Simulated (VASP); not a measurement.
# MoRu5 (P-6m2) in VASP: notebook

The runs below take MoRu5 through single point, with PBE.

All numbers are computed with VASP 6.6.1; they aren't measurements. Logs are shortened: lines on timing, memory, paths and dates and some standing lists are left out, and cuts for length are marked.

### Step 1. The cell of the first run

Symmetry: P-6m2, No. 187, hexagonal system. Conventional cell: a = 2.738 Å, b = 2.738 Å, c = 13.035 Å, α = 90.00°, β = 90.00°, γ = 120.00°. Mo (site symmetry -6m2) has 6 Ru at 2.74 Å and 6 Mo at 2.74 Å within 3.6 Å. Ru (site symmetry -6m2) has 12 Ru at 2.65 to 2.74 Å within 3.5 Å. Ru (site symmetry 3m) has 9 Ru at 2.67 to 2.74 Å and 3 Mo at 2.74 Å within 3.5 Å. Within 3.5 Å of Ru (site symmetry 3m) lie 12 Ru at 2.65 to 2.74 Å.

### Step 2. Single point, PBE

The input, INCAR:

```
  PREC = Accurate
  ENCUT = 520
  EDIFF = 1E-6
  ISMEAR = 0
  SIGMA = 0.1
  LREAL = False
  LASPH = True
  NELM = 80
  ALGO = Fast
  ISIF = 2
  LWAVE = False
  LCHARG = False
  GGA = PE
  NBANDS = 51
```

The input, KPOINTS:

```
regular mesh
0
Gamma
  18 18 4
```

The input, POSCAR:

```
MoRu5
1.0
    2.7383420868     -0.0000000289      0.0000000000
   -1.3691710184      2.3714738259      0.0000000000
    0.0000000000      0.0000000000     13.0345319000
Mo Ru
1 5
Direct
    0.0000000000      0.0000000000      0.5000000000
    0.3333333333      0.6666666667      0.0000000000
    0.3333333333      0.6666666667      0.3287430000
    0.3333333333      0.6666666667      0.6712570000
    0.0000000000      0.0000000000      0.8367370000
    0.0000000000      0.0000000000      0.1632630000
```

Potentials or basis: VASP PAW PBE potentials, release 64 (Mo_sv, Ru_pv).

Command:

```bash
cat potpaw_PBE.64/Mo_sv/POTCAR potpaw_PBE.64/Ru_pv/POTCAR > POTCAR
mpirun -np 1 vasp_std > vasp.out
```

OUTCAR:

```text
PREC = Accurate
   ENCUT = 520
   EDIFF = 1E-6
   ISMEAR = 0
   LREAL = False
   LASPH = True
   NELM = 80
   ISIF = 2
   GGA = PE

 ion  position               nearest neighbor table
   1  0.000  0.000  0.500-   3 2.74   4 2.74   3 2.74   4 2.74   3 2.74   4 2.74
   2  0.333  0.667  0.000-   5 2.65   6 2.65   5 2.65   6 2.65   5 2.65   6 2.65
   3  0.333  0.667  0.329-   6 2.67   6 2.67   6 2.67   1 2.74   1 2.74   1 2.74
   4  0.333  0.667  0.671-   5 2.67   5 2.67   5 2.67   1 2.74   1 2.74   1 2.74
   5  0.000  0.000  0.837-   2 2.65   2 2.65   2 2.65   4 2.67   4 2.67   4 2.67
   6  0.000  0.000  0.163-   2 2.65   2 2.65   2 2.65   3 2.67   3 2.67   3 2.67

  LATTYP: Found a hexagonal cell.
 ALAT       =     2.7383420868
 C/A-ratio  =     4.7600086062

  Lattice vectors:

 A1 = (   2.7383420868,  -0.0000000289,   0.0000000000)
 A2 = (  -1.3691710184,   2.3714738259,   0.0000000000)
 A3 = (   0.0000000000,   0.0000000000,  13.0345319000)

Analysis of symmetry for initial positions (statically):
=====================================================================
 Subroutine PRICEL returns:
 Original cell was already a primitive cell.

 Routine SETGRP: Setting up the symmetry group for a
 hexagonal supercell.

 Subroutine GETGRP returns: Found 12 space group operations
 (whereof 12 operations were pure point group operations)
 out of a pool of 24 trial point group operations.

The static configuration has the point symmetry D_3h.

Analysis of symmetry for dynamics (positions and initial velocities):
=====================================================================
 Subroutine PRICEL returns:
 Original cell was already a primitive cell.

 Routine SETGRP: Setting up the symmetry group for a
 hexagonal supercell.

 Subroutine GETGRP returns: Found 12 space group operations
 (whereof 12 operations were pure point group operations)
 out of a pool of 24 trial point group operations.

The dynamic configuration has the point symmetry D_3h.

 Subroutine INISYM returns: Found 12 space group operations
 (whereof 12 operations are pure point group operations),
 and found     1 'primitive' translations

----------------------------------------------------------------------------------------

[... 100 lines left out ...]
   EDIFF  = 0.1E-05   stopping-criterion for ELM
   LREAL  =      F    real-space projection
   EDIFFG = 0.1E-04   stopping-criterion for IOM
   NSW    =      0    number of steps for IOM
   IBRION =     -1    ionic relax: 0-MD 1-quasi-New 2-CG
   NFREE  =      0    steps in history (QN), initial steepest desc. (CG)
   ISIF   =      2    stress and relaxation
   ISYM   =      2    0-nonsym 1-usesym 2-fastsym
   POTIM  = 0.5000    time-step for ionic-motion
   TEBEG  =    0.0;   TEEND  =   0.0 temperature during run
   PSTRESS=    0.0 pullay stress
   NELECT =      84.0000    total number of electrons
   NUPDOWN=      -1.0000    fix difference up-down
   EMIN   =  10.00;   EMAX   =-10.00  energy-range for DOS
   EFERMI =   0.00;   METHOD = LEGACY
   ISMEAR =     0;   SIGMA  =   0.10  broadening in eV -4-tet -1-fermi 0-gaus
   EFERMI_NEDOS =   21; number of points for ismear=-14 and -15
   IALGO  =     68    algorithm
   IMIX   =      4    mixing-type and parameters
     AMIX     =   0.40;   BMIX     =  1.00
     AMIX_MAG =   1.60;   BMIX_MAG =  1.00
  volume/ion in A,a.u.               =      14.11        95.20
  Fermi-wavevector in a.u.,A,eV,Ry     =   1.632930  3.085789 36.279374  2.666459
  Thomas-Fermi vector in A             =   2.724819
   LORBIT       =      0    0 simple, 1 ext, 2 COOP (PROOUT), +10 PAW based schemes
   GGA     = PE    functional components
   LHFCALC =     F    Hartree Fock is set to
   AEXX    =    0.0000 exact exchange contribution
   IVDW    =     0    specifies the selected vdW correction
   LEPSILON=     F    determine dielectric tensor
   LRPA    =     F    only Hartree local field effects (RPA)
 non-spin polarized calculation
 RMM-DIIS sequential band-by-band and
 Gauss-broadening in eV      SIGMA  =   0.10
  energy-cutoff  :      520.00
  volume of cell :       84.65
 maximum number of plane-waves:      2300
   NGX = 11   NGY = 11   NGZ = 49

 number of electron      84.0000002 magnetization

 Free energy of the ion-electron system (eV)
  ---------------------------------------------------
  ext. energy  EPLUGINS =         0.00000000
  ---------------------------------------------------
  free energy    TOTEN  =       -56.94338950 eV

  energy without entropy =      -56.91476319  energy(sigma->0) =      -56.92907634

 E-fermi :  12.4185     XC(G=0): -13.8972

 val. band max:       12.4170751368   @ k =   0.2778   0.2778   0.0000
 cond. band min:      12.4224169117   @ k =   0.2222   0.0556   0.5000
 fundamental gap:      0.0053417749
 Fermi energy:        12.4184839986

 k-point     1 :       0.0000    0.0000    0.0000
  band No.  band energies     occupation
      1     -48.3538      2.00000
      2     -31.0955      2.00000
      3     -30.7691      2.00000
      4     -30.4826      2.00000
      5     -30.3120      2.00000
      6     -30.3120      2.00000
[... 1285 lines left out ...]
     50      16.0593      0.00000
     51      16.0601      0.00000

 [... further k-points ...]

------------------------ aborting loop because EDIFF is reached ----------------------------------------

  FORCE on cell =-STRESS in cart. coord.  units (eV):
  Direction    XX          YY          ZZ          XY          YZ          ZX
  --------------------------------------------------------------------------------------
  -------------------------------------------------------------------------------------
  Total        0.0266681      0.0266681      0.0314534     -0.0000000      0.0000000      0.0000000
  in kB        0.5047787      0.5047787      0.5953560     -0.0000000      0.0000000      0.0000000
  external PRESSURE =       0.5349711 kB  Pullay stress =       0.0000000 kB

 VOLUME and BASIS-vectors are now :
 -----------------------------------------------------------------------------
  energy-cutoff  :      520.00
  volume of cell :       84.65
      direct lattice vectors                 reciprocal lattice vectors
     2.738342087 -0.000000029  0.000000000     0.365184471  0.210839347  0.000000000
    -1.369171018  2.371473826  0.000000000     0.000000004  0.421678703  0.000000000
     0.000000000  0.000000000 13.034531900     0.000000000  0.000000000  0.076719287

 POSITION                                       TOTAL-FORCE (eV/Angst)
 -----------------------------------------------------------------------------------
      0.00000      0.00000      6.51727        -0.000000     -0.000000      0.000000
      0.00000      1.58098      0.00000         0.000000     -0.000000      0.000000
      0.00000      1.58098      4.28501         0.000000      0.000000     -0.016460
      0.00000      1.58098      8.74952        -0.000000      0.000000      0.016460
      0.00000      0.00000     10.90648        -0.000000      0.000000     -0.002162
      0.00000      0.00000      2.12806        -0.000000      0.000000      0.002162
 -----------------------------------------------------------------------------------
    total drift:                               -0.000000      0.000000     -0.000000

  FREE ENERGIE OF THE ION-ELECTRON SYSTEM (eV)
  ---------------------------------------------------
  free  energy   TOTEN  =       -56.9433894961 eV

  energy  without entropy=      -56.9147631893  energy(sigma->0) =      -56.92907634
```

OSZICAR:

```text
N       E                     dE             d eps       ncg     rms          rms(c)
DAV:   1     0.109134077979E+04    0.10913E+04   -0.51185E+04 11338   0.182E+03
DAV:   2    -0.175381804991E+02   -0.11089E+04   -0.10807E+04 11873   0.577E+02
DAV:   3    -0.601888042015E+02   -0.42651E+02   -0.40554E+02 13887   0.112E+02
[... 13 lines left out ...]
RMM:  17    -0.569433825677E+02   -0.15640E-04   -0.20656E-04 14901   0.356E-02    0.131E-02
RMM:  18    -0.569433853994E+02   -0.28317E-05   -0.60524E-05 13087   0.200E-02    0.587E-03
RMM:  19    -0.569433879250E+02   -0.25256E-05   -0.26345E-05 11814   0.980E-03    0.446E-03
RMM:  20    -0.569433890141E+02   -0.10891E-05   -0.89009E-06  8050   0.585E-03    0.415E-03
RMM:  21    -0.569433894961E+02   -0.48199E-06   -0.46150E-06  7513   0.348E-03
   1 F= -.56943389E+02 E0= -.56929076E+02  d E =-.286263E-01
```

Wall time 9.7 min (1 thread of Intel Xeon Platinum 8259CL at 2.50GHz (Skylake/Cascade Lake), shared host); peak memory 0.46 GiB.

Results:

```
Free energy            : -56.9434 eV
Pressure               : 0.1 GPa
Largest force          : 0.016 eV/Å
Band gap on the k mesh : zero (bands 42 and 43 overlap by 2.48 eV)
```

Forces in eV/Å, atoms in the order of the input:
```
Mo   0.000  0.000  0.000
Ru   0.000  0.000  0.000
Ru   0.000  0.000 -0.016
Ru   0.000  0.000  0.016
Ru   0.000  0.000 -0.002
Ru   0.000  0.000  0.002
```

Levels at points of the mesh, in eV from the Fermi level:
| k point | band 39 | band 40 | band 41 | band 42 | band 43 | band 44 |
| --- | --- | --- | --- | --- | --- | --- |
| (0.00, 0.00, 0.00) | -1.25 | -1.15 | -1.15 | -1.02 | -0.94 | -0.94 |
| (0.50, 0.00, 0.00) | 0.29 | 0.84 | 1.34 | 1.55 | 1.62 | 1.79 |
| (0.00, 0.00, 0.50) | -1.78 | -1.16 | -1.16 | -0.68 | -0.68 | -0.48 |
| (0.50, 0.00, 0.50) | 0.22 | 0.62 | 0.98 | 1.30 | 1.32 | 1.57 |

### Step 3. Single point, PBE

The input, INCAR:

```
SYSTEM = MoRu5
  PREC = Accurate
  ENCUT = 520
  EDIFF = 1E-6
  ISMEAR = 0
  SIGMA = 0.1
  LREAL = .FALSE.
  LASPH = .TRUE.
  NELM = 100
  ALGO = Fast
  ISIF = 2
  LWAVE = .FALSE.
  LCHARG = .FALSE.
  GGA = PE
  NBANDS = 51
```

The input, KPOINTS:

```
regular mesh
0
G
  18 18 4
  0 0 0
```

POSCAR is that of step 2.

Potentials or basis: VASP PAW PBE potentials, release 64 (Mo_sv, Ru_pv).

Command:

```bash
cat potpaw_PBE.64/Mo_sv/POTCAR potpaw_PBE.64/Ru_pv/POTCAR > POTCAR
mpirun -np 1 vasp_std > vasp.out
```

Wall time 9.7 min (1 thread of Intel Xeon Platinum 8259CL at 2.50GHz (Skylake/Cascade Lake), shared host); peak memory 0.46 GiB.

The run converged. Its results:

```yaml
Free_energy: -56.9434 eV
Pressure: 0.1 GPa
Largest_force: 0.016 eV/Å
Band_gap_on_the_k_mesh: zero (bands 42 and 43 overlap by 2.48 eV)
```

Forces on the atoms (eV/Å):
```
Mo   0.000  0.000  0.000
Ru   0.000  0.000  0.000
Ru   0.000  0.000 -0.016
Ru   0.000  0.000  0.016
Ru   0.000  0.000 -0.002
Ru   0.000  0.000  0.002
```

Levels at points of the mesh, in eV from the Fermi level:
| k point | band 39 | band 40 | band 41 | band 42 | band 43 | band 44 |
| --- | --- | --- | --- | --- | --- | --- |
| (0.00, 0.00, 0.00) | -1.25 | -1.15 | -1.15 | -1.02 | -0.94 | -0.94 |
| (0.50, 0.00, 0.00) | 0.29 | 0.84 | 1.34 | 1.55 | 1.62 | 1.79 |
| (0.00, 0.00, 0.50) | -1.78 | -1.16 | -1.16 | -0.68 | -0.68 | -0.48 |
| (0.50, 0.00, 0.50) | 0.22 | 0.62 | 0.98 | 1.30 | 1.32 | 1.57 |

### Step 4. Single point, PBE (15.52 Å³/atom)

This run uses another cell than the first one, of 15.52 Å³/atom.

The input, INCAR:

```
SYSTEM = MoRu5
PREC = Accurate ; ENCUT = 520
EDIFF = 1E-6 ; ISMEAR = 0
SIGMA = 0.1 ; LREAL = .False.
LASPH = .True. ; NELM = 80
ALGO = Fast ; ISIF = 2
LWAVE = .False. ; LCHARG = .True.
GGA = PE ; LELF = .True.
LVHAR = .True. ; NBANDS = 51
```

The input, KPOINTS:

```
regular mesh
0
Gamma
  18 18 4
  0 0 0
```

The input, POSCAR:

```
MoRu5
1.0
    2.8312797252     -0.0000000299      0.0000000000
   -1.4156398367      2.4519601822      0.0000000000
    0.0000000000      0.0000000000     13.4121366352
Mo Ru
1 5
Direct
    0.0000000000      0.0000000000      0.5000000000
    0.3333333333      0.6666666667      0.0000000000
    0.3333333333      0.6666666667      0.3283668796
    0.3333333333      0.6666666667      0.6716331204
    0.0000000000      0.0000000000      0.8372637273
    0.0000000000      0.0000000000      0.1627362727
```

Command:

```bash
cat potpaw_PBE.64/Mo_sv/POTCAR potpaw_PBE.64/Ru_pv/POTCAR > POTCAR
mpirun -np 1 vasp_std > vasp.out
```

Wall time 6.3 min (1 thread of Intel Xeon 6975P-C (Granite Rapids), shared host); peak memory 0.51 GiB.

It converged, with:

| Item | Value |
| --- | --- |
| Free energy | -56.2955 eV |
| Pressure | -22.6 GPa |
| Largest force | 0.005 eV/Å |
| Band gap on the k mesh | zero (bands 42 and 43 overlap by 2.10 eV) |

Forces on the atoms (eV/Å):
```
Mo   0.000  0.000  0.000
Ru   0.000  0.000  0.000
Ru   0.000  0.000 -0.004
Ru   0.000  0.000  0.004
Ru   0.000  0.000  0.005
Ru   0.000  0.000 -0.005
```

Levels at points of the mesh, in eV from the Fermi level:
```tsv
k point	band 37	band 38	band 39	band 40	band 41	band 42	band 43	band 44	band 45	band 46
(0.00, 0.00, 0.00)	-1.69	-1.67	-1.17	-1.03	-1.03	-0.90	-0.80	-0.80	0.06	0.06
(0.50, 0.00, 0.00)	-0.74	-0.33	0.24	0.73	1.11	1.30	1.36	1.50	1.51	1.67
(0.00, 0.00, 0.50)	-1.67	-1.67	-1.52	-1.02	-1.02	-0.58	-0.58	-0.42	-0.42	0.41
(0.50, 0.00, 0.50)	-0.34	0.05	0.16	0.55	0.87	1.07	1.12	1.34	1.36	1.50
```

Caveat: the cell stands under tension.
